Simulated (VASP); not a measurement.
# NbAl2C2 (P6/mmm) in VASP: single point with PBE

Aim: the single point of NbAl2C2 with PBE.

Program: VASP 6.6.1. These are calculated values, not measurements. Logs are shortened: lines on timing, memory, paths and dates and some standing lists are left out, and cuts for length are marked.

## (1) The cell of the first run

The structure is hexagonal, space group P6/mmm (No. 191). The conventional cell has a = 4.397 Å, b = 4.397 Å, c = 5.400 Å, α = 90.00°, β = 90.00°, γ = 120.00°. Within 3.4 Å of Al (site symmetry -6m2) lie 3 Al at 2.54 Å and 6 C at 2.63 Å. Nb (site symmetry 6/mmm) has 2 C at 2.02 Å within 2.7 Å. C (site symmetry 6mm) has 1 C at 1.36 Å within 1.8 Å.

The cell was generated, and may not be a known phase.

## (2) Single point, PBE, collinear spin

Input file INCAR:

```
SYSTEM = NbAl2C2
ALGO = Normal
EDIFF = 1E-6
ENCUT = 1300
GGA = PE
GGA_COMPAT = .FALSE.
ISIF = 2
ISMEAR = 0
ISPIN = 2
LASPH = .TRUE.
LCHARG = .FALSE.
LMAXMIX = 4
LORBIT = 11
LREAL = .FALSE.
LWAVE = .FALSE.
MAGMOM = 0 0 1 0 0
NBANDS = 26
NELM = 200
PREC = Accurate
SIGMA = 0.1
```

Input file KPOINTS:

```
k-points
0
G
  6 6 4
  0 0 0
```

Input file POSCAR:

```
NbAl2C2
1.0
    4.3970004080      0.0000000000      0.0000000000
   -2.1985002040      3.8079140538      0.0000000000
    0.0000000000      0.0000000000      5.4003181576
Al Nb C
2 1 2
Direct
    0.3333333333      0.6666666667      0.0000000000
    0.6666666667      0.3333333333      0.0000000000
    0.0000000000      0.0000000000      0.5000000000
    0.0000000000      0.0000000000      0.8742439466
    0.0000000000      0.0000000000      0.1257560534
```

Potentials or basis: VASP PAW PBE potentials, release 64 (Al, Nb_sv, C_h).

The run is started by

```sh
> cat potpaw_PBE.64/Al/POTCAR potpaw_PBE.64/Nb_sv/POTCAR potpaw_PBE.64/C_h/POTCAR > POTCAR
> mpirun -np 1 vasp_std > vasp.out
```

OUTCAR:

```text
SYSTEM = NbAl2C2
   EDIFF = 1E-6
   ENCUT = 1300
   GGA = PE
   ISIF = 2
   ISMEAR = 0
   ISPIN = 2
   LASPH = .TRUE.
   LORBIT = 11
   LREAL = .FALSE.
   NELM = 200
   PREC = Accurate

 ion  position               nearest neighbor table
   1  0.333  0.667  0.000-   2 2.54   2 2.54   2 2.54
   2  0.667  0.333  0.000-   1 2.54   1 2.54   1 2.54
   3  0.000  0.000  0.500-   5 2.02   4 2.02
   4  0.000  0.000  0.874-   5 1.36   3 2.02
   5  0.000  0.000  0.126-   4 1.36   3 2.02

  LATTYP: Found a hexagonal cell.
 ALAT       =     4.3970004080
 C/A-ratio  =     1.2281823190

  Lattice vectors:

 A1 = (   4.3970004080,   0.0000000000,   0.0000000000)
 A2 = (  -2.1985002040,   3.8079140538,   0.0000000000)
 A3 = (   0.0000000000,   0.0000000000,   5.4003181576)

Analysis of symmetry for initial positions (statically):
=====================================================================
 Subroutine PRICEL returns:
 Original cell was already a primitive cell.

 Routine SETGRP: Setting up the symmetry group for a
 hexagonal supercell.

 Subroutine GETGRP returns: Found 24 space group operations
 (whereof 24 operations were pure point group operations)
 out of a pool of 24 trial point group operations.

The static configuration has the point symmetry D_6h.

Analysis of symmetry for dynamics (positions and initial velocities):
=====================================================================
 Subroutine PRICEL returns:
 Original cell was already a primitive cell.

 Routine SETGRP: Setting up the symmetry group for a
 hexagonal supercell.

 Subroutine GETGRP returns: Found 24 space group operations
 (whereof 24 operations were pure point group operations)
 out of a pool of 24 trial point group operations.

The dynamic configuration has the point symmetry D_6h.

Analysis of structural, dynamic, and magnetic symmetry:
=====================================================================
 Subroutine PRICEL returns:
 Original cell was already a primitive cell.

 Routine SETGRP: Setting up the symmetry group for a
 hexagonal supercell.

 Subroutine GETGRP returns: Found 24 space group operations
 (whereof 24 operations were pure point group operations)
 out of a pool of 24 trial point group operations.

The overall configuration has the point symmetry D_6h.

 Subroutine INISYM returns: Found 24 space group operations
 (whereof 24 operations are pure point group operations),
 and found     1 'primitive' translations

----------------------------------------------------------------------------------------

                                     Primitive cell

  volume of cell :      90.4197

  direct lattice vectors                    reciprocal lattice vectors
     4.397000408  0.000000000  0.000000000     0.227427771  0.131305485  0.000000000
    -2.198500204  3.807914054  0.000000000     0.000000000  0.262610969  0.000000000
     0.000000000  0.000000000  5.400318158     0.000000000  0.000000000  0.185174275

  length of vectors
     4.397000408  4.397000408  5.400318158     0.262610969  0.262610969  0.185174275

  position of ions in fractional coordinates (direct lattice)
     0.333333333  0.666666667  0.000000000
     0.666666667  0.333333333  0.000000000
     0.000000000  0.000000000  0.500000000
     0.000000000  0.000000000  0.874243947
     0.000000000  0.000000000  0.125756053

  ion indices of the primitive-cell ions
   primitive index   ion index
                 1           1
                 2           2
                 3           3
                 4           4
                 5           5

----------------------------------------------------------------------------------------

 KPOINTS: k-points

Automatic generation of k-mesh.
 Grid dimensions read from file:
 generate k-points for:    6    6    4

 Generating k-lattice:

  Cartesian coordinates                     Fractional coordinates (reciprocal lattice)
     0.037904628  0.021884247  0.000000000     0.166666667  0.000000000  0.000000000
     0.000000000  0.043768495  0.000000000     0.000000000  0.166666667  0.000000000
     0.000000000  0.000000000  0.046293569     0.000000000  0.000000000  0.250000000

  Length of vectors
     0.043768495  0.043768495  0.046293569

  Shift w.r.t. Gamma in fractional coordinates (k-lattice)
     0.000000000  0.000000000  0.000000000

 Subroutine IBZKPT returns following result:
 ===========================================

 Found     21 irreducible k-points:

 Following reciprocal coordinates:
            Coordinates               Weight
  0.000000  0.000000  0.000000      1.000000
  0.166667  0.000000  0.000000      6.000000
  0.333333  0.000000  0.000000      6.000000
  0.500000  0.000000  0.000000      3.000000
  0.166667  0.166667  0.000000      6.000000
  0.333333  0.166667  0.000000     12.000000
[... 13 lines left out ...]
  0.333333  0.166667  0.500000     12.000000
  0.333333  0.333333  0.500000      2.000000
   k-points           NKPTS =     21   k-points in BZ     NKDIM =     21   number of bands    NBANDS=     26
   number of dos      NEDOS =    301   number of ions     NIONS =      5
   total plane-waves  NPLWV = 186624
   dimension x,y,z NGX =    54 NGY =   54 NGZ =   64
   dimension x,y,z NGXF=   108 NGYF=  108 NGZF=  128
   ions per type =               2   1   2
   NGX,Y,Z   is equivalent  to a cutoff of  20.42, 20.42, 19.70 a.u.
   NGXF,Y,Z  is equivalent  to a cutoff of  40.83, 40.83, 39.40 a.u.
 SYSTEM =  NbAl2C2
   PREC   = accura    normal or accurate (medium, high low for compatibility)
   ISTART =      0    job   : 0-new  1-cont  2-samecut
   ICHARG =      2    charge: 1-file 2-atom 10-const
   ISPIN  =      2    spin polarized calculation?
   LNONCOLLINEAR =      F non collinear calculations
   LSORBIT =      F    spin-orbit coupling
   LASPH  =      T    aspherical Exc in radial PAW
   ENCUT  = 1300.0 eV  95.55 Ry    9.77 a.u.  12.93 12.93 15.88*2*pi/ulx,y,z
   NELM   =    200;   NELMIN=  2; NELMDL= -5     # of ELM steps
   EDIFF  = 0.1E-05   stopping-criterion for ELM
   LREAL  =      F    real-space projection
   EDIFFG = 0.1E-04   stopping-criterion for IOM
   NSW    =      0    number of steps for IOM
   IBRION =     -1    ionic relax: 0-MD 1-quasi-New 2-CG
   NFREE  =      0    steps in history (QN), initial steepest desc. (CG)
   ISIF   =      2    stress and relaxation
   ISYM   =      2    0-nonsym 1-usesym 2-fastsym
   POTIM  = 0.5000    time-step for ionic-motion
   TEBEG  =    0.0;   TEEND  =   0.0 temperature during run
   PSTRESS=    0.0 pullay stress
   NELECT =      27.0000    total number of electrons
   NUPDOWN=      -1.0000    fix difference up-down
   EMIN   =  10.00;   EMAX   =-10.00  energy-range for DOS
   EFERMI =   0.00;   METHOD = LEGACY
   ISMEAR =     0;   SIGMA  =   0.10  broadening in eV -4-tet -1-fermi 0-gaus
   EFERMI_NEDOS =   21; number of points for ismear=-14 and -15
   IALGO  =     38    algorithm
   IMIX   =      4    mixing-type and parameters
     AMIX     =   0.40;   BMIX     =  1.00
     AMIX_MAG =   1.60;   BMIX_MAG =  1.00
  volume/ion in A,a.u.               =      18.08       122.04
  Fermi-wavevector in a.u.,A,eV,Ry     =   1.094230  2.067794 16.290775  1.197338
  Thomas-Fermi vector in A             =   2.230530
   LORBIT       =     11    0 simple, 1 ext, 2 COOP (PROOUT), +10 PAW based schemes
   GGA     = PE    functional components
   LHFCALC =     F    Hartree Fock is set to
   AEXX    =    0.0000 exact exchange contribution
   IVDW    =     0    specifies the selected vdW correction
   LEPSILON=     F    determine dielectric tensor
   LRPA    =     F    only Hartree local field effects (RPA)
 spin polarized calculation
 Gauss-broadening in eV      SIGMA  =   0.10
  energy-cutoff  :     1300.00
  volume of cell :       90.42
 maximum number of plane-waves:      9675
 NGX is ok and might be reduce to    54

 number of electron      27.0000000 magnetization       0.0094375

 Free energy of the ion-electron system (eV)
  ---------------------------------------------------
  ext. energy  EPLUGINS =         0.00000000
  ---------------------------------------------------
  free energy    TOTEN  =       -29.24679471 eV

  energy without entropy =      -29.22289643  energy(sigma->0) =      -29.23484557

 E-fermi :   5.4148     XC(G=0):  -9.6562

 val. band max:        5.4051212643   @ k =   0.1667   0.0000   0.2500
 cond. band min:       5.4544178160   @ k =   0.0000   0.0000   0.5000
 fundamental gap:      0.0492965517
 Fermi energy:         5.4147544660

 spin component 1

 k-point     1 :       0.0000    0.0000    0.0000
  band No.  band energies     occupation
      1     -50.0090      1.00000
      2     -26.1577      1.00000
      3     -26.1577      1.00000
      4     -25.9291      1.00000
      5      -9.7547      1.00000
      6      -0.9151      1.00000
[... 17 lines left out ...]
     24      12.7069      0.00000
     25      13.6906      0.00000

 k-point     2 :       0.1667    0.0000    0.0000
  band No.  band energies     occupation
      1     -50.0089      1.00000
      2     -26.1604      1.00000
      3     -26.1584      1.00000
      4     -25.9287      1.00000
      5      -9.6825      1.00000
      6      -1.3494      1.00000
[... 17 lines left out ...]
     24      13.3000      0.00000
     25      14.0114      0.00000
[... 502 lines left out ...]
     24      13.1082      0.00000
     25      13.3141      0.00000

 k-point    21 :       0.3333    0.3333    0.5000
  band No.  band energies     occupation
      1     -50.0085      1.00000
      2     -26.1653      1.00000
      3     -26.1653      1.00000
      4     -25.9294      1.00000
      5      -9.2238      1.00000
      6      -2.5655      1.00000
[... 17 lines left out ...]
     24      13.1222      0.00000
     25      13.1222      0.00000
 Fermi energy:         5.4147544660

 spin component 2

 k-point     1 :       0.0000    0.0000    0.0000
  band No.  band energies     occupation
      1     -50.0041      1.00000
      2     -26.1509      1.00000
      3     -26.1509      1.00000
      4     -25.9258      1.00000
      5      -9.7550      1.00000
      6      -0.9149      1.00000
[... 17 lines left out ...]
     24      12.7067      0.00000
     25      13.6932      0.00000

 k-point     2 :       0.1667    0.0000    0.0000
  band No.  band energies     occupation
      1     -50.0040      1.00000
      2     -26.1536      1.00000
      3     -26.1516      1.00000
      4     -25.9254      1.00000
      5      -9.6828      1.00000
      6      -1.3494      1.00000
[... 17 lines left out ...]
     24      13.2997      0.00000
     25      14.0164      0.00000
[... 502 lines left out ...]
     24      13.1080      0.00000
     25      13.3170      0.00000

 k-point    21 :       0.3333    0.3333    0.5000
  band No.  band energies     occupation
      1     -50.0036      1.00000
      2     -26.1585      1.00000
      3     -26.1585      1.00000
      4     -25.9261      1.00000
      5      -9.2242      1.00000
      6      -2.5653      1.00000
[... 17 lines left out ...]
     24      13.1249      0.00000
     25      13.1249      0.00000
 [bands above 25 left out]

------------------------ aborting loop because EDIFF is reached ----------------------------------------

  FORCE on cell =-STRESS in cart. coord.  units (eV):
  Direction    XX          YY          ZZ          XY          YZ          ZX
  --------------------------------------------------------------------------------------
  -------------------------------------------------------------------------------------
  Total       -0.0510013     -0.0510013     -0.1488077      0.0000000      0.0000000      0.0000000
  in kB       -0.9037093     -0.9037093     -2.6367743      0.0000000      0.0000000      0.0000000
  external PRESSURE =      -1.4813976 kB  Pullay stress =       0.0000000 kB

 VOLUME and BASIS-vectors are now :
 -----------------------------------------------------------------------------
  energy-cutoff  :     1300.00
  volume of cell :       90.42
      direct lattice vectors                 reciprocal lattice vectors
     4.397000408  0.000000000  0.000000000     0.227427771  0.131305485  0.000000000
    -2.198500204  3.807914054  0.000000000     0.000000000  0.262610969  0.000000000
     0.000000000  0.000000000  5.400318158     0.000000000  0.000000000  0.185174275

 POSITION                                       TOTAL-FORCE (eV/Angst)
 -----------------------------------------------------------------------------------
     -0.00000      2.53861      0.00000         0.000000     -0.000000      0.000000
      2.19850      1.26930      0.00000        -0.000000     -0.000000      0.000000
      0.00000      0.00000      2.70016        -0.000000     -0.000000      0.000000
      0.00000      0.00000      4.72120         0.000000      0.000000     -0.008343
      0.00000      0.00000      0.67912        -0.000000     -0.000000      0.008343
 -----------------------------------------------------------------------------------
    total drift:                                0.000000     -0.000000     -0.000000

  FREE ENERGIE OF THE ION-ELECTRON SYSTEM (eV)
  ---------------------------------------------------
  free  energy   TOTEN  =       -29.2467947142 eV

  energy  without entropy=      -29.2228964327  energy(sigma->0) =      -29.23484557

 total charge

# of ion       s       p       d       tot
------------------------------------------
    1        0.497   0.267   0.000   0.764
    2        0.497   0.267   0.000   0.764
    3        2.147   6.009   2.376  10.532
    4        0.519   0.906   0.000   1.425
    5        0.519   0.906   0.000   1.425
--------------------------------------------------
tot          4.179   8.355   2.376  14.910

 magnetization (x)

# of ion       s       p       d       tot
------------------------------------------
    1       -0.000  -0.000   0.000  -0.000
    2       -0.000  -0.000   0.000  -0.000
    3        0.000   0.000   0.007   0.007
    4       -0.000  -0.000   0.000  -0.000
    5       -0.000  -0.000   0.000  -0.000
--------------------------------------------------
tot          0.000  -0.000   0.007   0.006
```

It took 5.9 min on 1 thread of Intel Xeon 6975P-C (Granite Rapids), shared host; peak memory 0.75 GiB.

What came out:

```yaml
Free_energy: -29.2468 eV
Pressure: -0.1 GPa
Largest_force: 0.008 eV/Å
Net_moment: 0.01 μB per cell
Valence_electrons_inside_the_program's_atomic_spheres: Al 0.76; Nb 10.53; C 1.43
```

Forces on the atoms (eV/Å):
```
Al   0.000  0.000  0.000
Al   0.000  0.000  0.000
Nb   0.000  0.000  0.000
C    0.000  0.000 -0.008
C    0.000  0.000  0.008
```
